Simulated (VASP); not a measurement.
# Si12HCl in VASP: relaxation of the atoms with PBE

Aim: the relaxation of the atoms of Si12HCl with PBE.

Everything below comes from runs of VASP 6.6.1. Logs are shortened: lines on timing, memory, paths and dates and some standing lists are left out, and cuts for length are marked.

### 1 The cell of the first run

The cell holds a slab with vacuum, 14 atoms: a = 3.868 Å, b = 3.868 Å, c = 35.130 Å, α = 90.00°, β = 90.00°, γ = 120.00°.

### 2 Relaxation of the atoms, PBE

The input, INCAR:

```
SYSTEM = Si12HCl
PREC = Accurate
ENCUT = 520
EDIFF = 1E-7
ISMEAR = 0
SIGMA = 0.03
LREAL = .False.
LASPH = .True.
NELM = 100
ALGO = Normal
ISIF = 2
LWAVE = .False.
LCHARG = .False.
LDIPOL = .True.
IDIPOL = 3
DIPOL = 0.5 0.5 0.493
GGA = PE
IBRION = 2
NSW = 80
EDIFFG = -0.005
```

The input, KPOINTS:

```
regular mesh
0
Gamma
  6 6 1
  0 0 0
```

The input, POSCAR:

```
Si12HCl
1.0
    3.8678033800      0.0000000000      0.0000000000
   -1.9339016900      3.3496159900      0.0000000000
    0.0000000000      0.0000000000     35.1297532500
Si H Cl
12 1 1
Selective dynamics
Direct
    0.0000000000      0.0000000000      0.7281506700  T T T
    0.3333333300      0.6666666700      0.7056765000  T T T
    0.3333333300      0.6666666700      0.6382539900  T T T
    0.6666666700      0.3333333300      0.6157798100  T T T
    0.6666666700      0.3333333300      0.5483573000  T T T
    0.0000000000      0.0000000000      0.5258831300  T T T
    0.0000000000      0.0000000000      0.4584606200  T T T
    0.3333333300      0.6666666700      0.4359864500  T T T
    0.3333333300      0.6666666700      0.3685639400  T T T
    0.6666666700      0.3333333300      0.3460897700  T T T
    0.6666666700      0.3333333300      0.2786672600  F F F
    0.0000000000      0.0000000000      0.2561930900  F F F
    0.0000000000      0.0000000000      0.2134942400  F F F
    0.0000000000      0.0000000000      0.7865057600  T T T
```

Potentials or basis: VASP PAW PBE potentials, release 64 (Si, H, Cl).

Run with:

```sh
> cat potpaw_PBE.64/Si/POTCAR potpaw_PBE.64/H/POTCAR potpaw_PBE.64/Cl/POTCAR > POTCAR
> mpirun -np 1 vasp_std > vasp.out
```

OUTCAR:

```text
SYSTEM = Si12HCl
   PREC = Accurate
   ENCUT = 520
   EDIFF = 1E-7
   ISMEAR = 0
   LREAL = .False.
   LASPH = .True.
   NELM = 100
   ISIF = 2
   GGA = PE
   IBRION = 2
   NSW = 80
   EDIFFG = -0.005

 ion  position               nearest neighbor table
   1  0.000  0.000  0.728-  14 2.05   2 2.37   2 2.37   2 2.37
   2  0.333  0.667  0.706-   3 2.37   1 2.37   1 2.37   1 2.37
   3  0.333  0.667  0.638-   2 2.37   4 2.37   4 2.37   4 2.37
   4  0.667  0.333  0.616-   5 2.37   3 2.37   3 2.37   3 2.37
   5  0.667  0.333  0.548-   4 2.37   6 2.37   6 2.37   6 2.37
   6  0.000  0.000  0.526-   7 2.37   5 2.37   5 2.37   5 2.37
   7  0.000  0.000  0.458-   6 2.37   8 2.37   8 2.37   8 2.37
   8  0.333  0.667  0.436-   9 2.37   7 2.37   7 2.37   7 2.37
   9  0.333  0.667  0.369-   8 2.37  10 2.37  10 2.37  10 2.37
  10  0.667  0.333  0.346-  11 2.37   9 2.37   9 2.37   9 2.37
  11  0.667  0.333  0.279-  10 2.37  12 2.37  12 2.37  12 2.37
  12  0.000  0.000  0.256-  13 1.50  11 2.37  11 2.37  11 2.37
  13  0.000  0.000  0.213-  12 1.50
  14  0.000  0.000  0.787-   1 2.05

  LATTYP: Found a hexagonal cell.
 ALAT       =     3.8678033800
 C/A-ratio  =     9.0826109289

  Lattice vectors:

 A1 = (   3.8678033800,   0.0000000000,   0.0000000000)
 A2 = (  -1.9339016900,   3.3496159900,   0.0000000000)
 A3 = (   0.0000000000,   0.0000000000,  35.1297532500)

Analysis of symmetry for initial positions (statically):
=====================================================================
 Subroutine PRICEL returns:
 Original cell was already a primitive cell.

 Routine SETGRP: Setting up the symmetry group for a
 hexagonal supercell.

 Subroutine GETGRP returns: Found  6 space group operations
 (whereof  6 operations were pure point group operations)
 out of a pool of 24 trial point group operations.

The static configuration has the point symmetry C_3v.

Analysis of symmetry for dynamics (positions and initial velocities):
=====================================================================
 Subroutine PRICEL returns:
 Original cell was already a primitive cell.

 Routine SETGRP: Setting up the symmetry group for a
 hexagonal supercell.

 Subroutine GETGRP returns: Found  6 space group operations
 (whereof  6 operations were pure point group operations)
 out of a pool of 24 trial point group operations.

The dynamic configuration has the point symmetry C_3v.

Analysis of constrained symmetry for selective dynamics:
[... 145 lines left out ...]
   IVDW    =     0    specifies the selected vdW correction
   LEPSILON=     F    determine dielectric tensor
   LRPA    =     F    only Hartree local field effects (RPA)
 conjugate gradient relaxation of ions
 non-spin polarized calculation
 Gauss-broadening in eV      SIGMA  =   0.03
  energy-cutoff  :      520.00
  volume of cell :      455.13
 maximum number of plane-waves:     12297
 NGX is ok and might be reduce to    30

 dipolmoment           0.000000      0.000000     -0.008956 electrons x Angstroem

--------------------------------------- Ionic step        1  -------------------------------------------

 number of electron      56.0000006 magnetization

 Free energy of the ion-electron system (eV)
  ---------------------------------------------------
  ext. energy  EPLUGINS =         0.00000000
  ---------------------------------------------------
  free energy    TOTEN  =       -71.52398456 eV

  energy without entropy =      -71.52398456  energy(sigma->0) =      -71.52398456

------------------------ aborting loop because EDIFF is reached ----------------------------------------

  FORCE on cell =-STRESS in cart. coord.  units (eV):
  Direction    XX          YY          ZZ          XY          YZ          ZX
  --------------------------------------------------------------------------------------
  -------------------------------------------------------------------------------------
  Total        0.2693256      0.2693256      0.1865519     -0.0000000      0.0000000     -0.0000000
  in kB        0.9480990      0.9480990      0.6567131     -0.0000000      0.0000000     -0.0000000
  external PRESSURE =       0.8509704 kB  Pullay stress =       0.0000000 kB
[... 125 lines left out ...]
  FREE ENERGIE OF THE ION-ELECTRON SYSTEM (eV)
  ---------------------------------------------------
  free  energy   TOTEN  =       -71.5296298772 eV

  energy  without entropy=      -71.5296298772  energy(sigma->0) =      -71.52962988

[... ionic steps 4 to 24 ...]

--------------------------------------- Ionic step       25  -------------------------------------------

 number of electron      56.0000007 magnetization

------------------------ aborting loop because EDIFF is reached ----------------------------------------
[... 91 lines left out ...]
--------------------------------------- Ionic step       27  -------------------------------------------

 number of electron      56.0000007 magnetization

 dipolmoment           0.000000      0.000000      0.075984 electrons x Angstroem

 Free energy of the ion-electron system (eV)
  ---------------------------------------------------
  ext. energy  EPLUGINS =         0.00000000
  ---------------------------------------------------
  free energy    TOTEN  =       -71.53003430 eV

  energy without entropy =      -71.53003430  energy(sigma->0) =      -71.53003430

 E-fermi :   1.1661     XC(G=0):  -5.9023

 val. band max:        1.0372002188   @ k =   0.0000   0.0000   0.0000
 cond. band min:       1.8706124970   @ k =   0.5000   0.0000   0.0000
 fundamental gap:      0.8334122782
 Fermi energy:         1.1660951469

 k-point     1 :       0.0000    0.0000    0.0000
  band No.  band energies     occupation
      1     -14.6654      2.00000
      2     -10.6759      2.00000
      3     -10.4421      2.00000
      4     -10.0705      2.00000
      5      -9.5960      2.00000
      6      -9.0809      2.00000
[... 262 lines left out ...]
     35       4.8306      0.00000
     36       5.2787      0.00000

------------------------ aborting loop because EDIFF is reached ----------------------------------------

 vacuum level on the upper side and lower side of the slab       (xc-potential included)         0.492        -0.536

  FORCE on cell =-STRESS in cart. coord.  units (eV):
  Direction    XX          YY          ZZ          XY          YZ          ZX
  --------------------------------------------------------------------------------------
  -------------------------------------------------------------------------------------
  Total        0.4306083      0.4306083     -0.1731693      0.0000000      0.0000000     -0.0000000
  in kB        1.5158578      1.5158578     -0.6096028      0.0000000      0.0000000     -0.0000000
  external PRESSURE =       0.8073709 kB  Pullay stress =       0.0000000 kB
[... 29 lines left out ...]
  FREE ENERGIE OF THE ION-ELECTRON SYSTEM (eV)
  ---------------------------------------------------
  free  energy   TOTEN  =       -71.5300342992 eV

  energy  without entropy=      -71.5300342992  energy(sigma->0) =      -71.53003430

 reached required accuracy - stopping structural energy minimisation

 vacuum level on the upper side and lower side of the slab         6.724         5.681
```

OSZICAR:

```text
N       E                     dE             d eps       ncg     rms          rms(c)
DAV:   1     0.269455711660E+03    0.26946E+03   -0.20515E+04   504   0.122E+03
DAV:   2    -0.431976535970E+02   -0.31265E+03   -0.30379E+03   672   0.203E+02
DAV:   3    -0.715506546682E+02   -0.28353E+02   -0.27945E+02   588   0.604E+01
[... 246 lines left out ...]
DAV:   1    -0.715300338006E+02   -0.51636E-05   -0.18442E-04   504   0.533E-02    0.114E-02
DAV:   2    -0.715300344037E+02   -0.60311E-06   -0.11868E-05   676   0.168E-02    0.508E-03
DAV:   3    -0.715300344391E+02   -0.35435E-07   -0.18401E-06   632   0.609E-03    0.278E-03
DAV:   4    -0.715300343370E+02    0.10209E-06   -0.23636E-07   424   0.211E-03    0.157E-03
DAV:   5    -0.715300342992E+02    0.37822E-07   -0.13274E-07   348   0.170E-03
  27 F= -.71530034E+02 E0= -.71530034E+02  d E =-.561021E-05
```

CONTCAR:

```text
Si12HCl
   1.00000000000000
     3.8678033799999998    0.0000000000000000    0.0000000000000000
    -1.9339016899999999    3.3496159900000002    0.0000000000000000
     0.0000000000000000    0.0000000000000000   35.1297532500000003
  Si              H               Cl
    12     1     1
Selective dynamics
Direct
     0.0000000000000000    0.0000000000000000    0.7270729006316704   T   T   T
[... 17 lines left out ...]
  0.00000000E+00  0.00000000E+00  0.00000000E+00
  0.00000000E+00  0.00000000E+00  0.00000000E+00
  0.00000000E+00  0.00000000E+00  0.00000000E+00
  0.00000000E+00  0.00000000E+00  0.00000000E+00
  0.00000000E+00  0.00000000E+00  0.00000000E+00
  0.00000000E+00  0.00000000E+00  0.00000000E+00
  0.00000000E+00  0.00000000E+00  0.00000000E+00
  0.00000000E+00  0.00000000E+00  0.00000000E+00
  0.00000000E+00  0.00000000E+00  0.00000000E+00
  0.00000000E+00  0.00000000E+00  0.00000000E+00
  0.00000000E+00  0.00000000E+00  0.00000000E+00
```

Run time: 45 min. Hardware: 1 thread of Intel Xeon Platinum 8488C (Sapphire Rapids), shared host; peak memory 0.62 GiB.

Results:

```
Free energy               : -71.5300 eV
Energy gained by relaxing : 0.4 meV/atom
Ionic steps               : 27
Band gap on the k mesh    : 0.83 eV (least direct gap 1.52 eV)
```

The path:
```csv
step,energy change (eV),largest force on free atoms (eV/Å),pressure (GPa)
1,0.0000,0.5106,0.09
2,-0.0022,0.3622,-0.04
3,-0.0056,0.0243,0.02
4,-0.0056,0.0241,0.01
5,-0.0057,0.0188,0.02
6,-0.0057,0.0138,0.02
7,-0.0057,0.0148,0.02
8,-0.0057,0.0189,0.02
9,-0.0057,0.0113,0.02
10,-0.0057,0.0114,0.02
11,-0.0058,0.0079,0.03
12,-0.0058,0.0099,0.03
13,-0.0058,0.0114,0.03
14,-0.0058,0.0135,0.04
15,-0.0058,0.0313,0.04
16,-0.0058,0.0226,0.04
17,-0.0058,0.0213,0.04
18,-0.0058,0.0170,0.04
19,-0.0059,0.0114,0.05
20,-0.0059,0.0217,0.06
21,-0.0059,0.0188,0.06
22,-0.0060,0.0129,0.07
23,-0.0060,0.0191,0.08
24,-0.0060,0.0139,0.08
25,-0.0060,0.0098,0.08
26,-0.0060,0.0097,0.08
27,-0.0060,0.0030,0.08
```

Final structure:
```
Si H Cl
1.0
     3.86780    0.00000    0.00000
    -1.93390    3.34962    0.00000
     0.00000    0.00000   35.12975
Si H Cl
12 1 1
Direct
  0.00000 0.00000 0.72707
  0.33333 0.66667 0.70514
  0.33333 0.66667 0.63768
  0.66667 0.33333 0.61524
  0.66667 0.33333 0.54787
  0.00000 0.00000 0.52547
  0.00000 0.00000 0.45808
  0.33333 0.66667 0.43568
  0.33333 0.66667 0.36831
  0.66667 0.33333 0.34589
  0.66667 0.33333 0.27867
  0.00000 0.00000 0.25619
  0.00000 0.00000 0.21349
  0.00000 0.00000 0.78610
```

Levels at points of the mesh, in eV from the valence-band top:
| k point | band 24 | band 25 | band 26 | band 27 | band 28 | band 29 | band 30 | band 31 | band 32 | band 33 |
| --- | --- | --- | --- | --- | --- | --- | --- | --- | --- | --- |
| (0.00, 0.00, 0.00) | -0.43 | -0.16 | -0.16 | 0.00 | 0.00 | 1.52 | 1.63 | 1.82 | 2.07 | 2.35 |
| (0.50, 0.00, 0.00) | -2.12 | -1.73 | -1.49 | -1.37 | -1.14 | 0.83 | 1.03 | 1.16 | 1.41 | 1.71 |
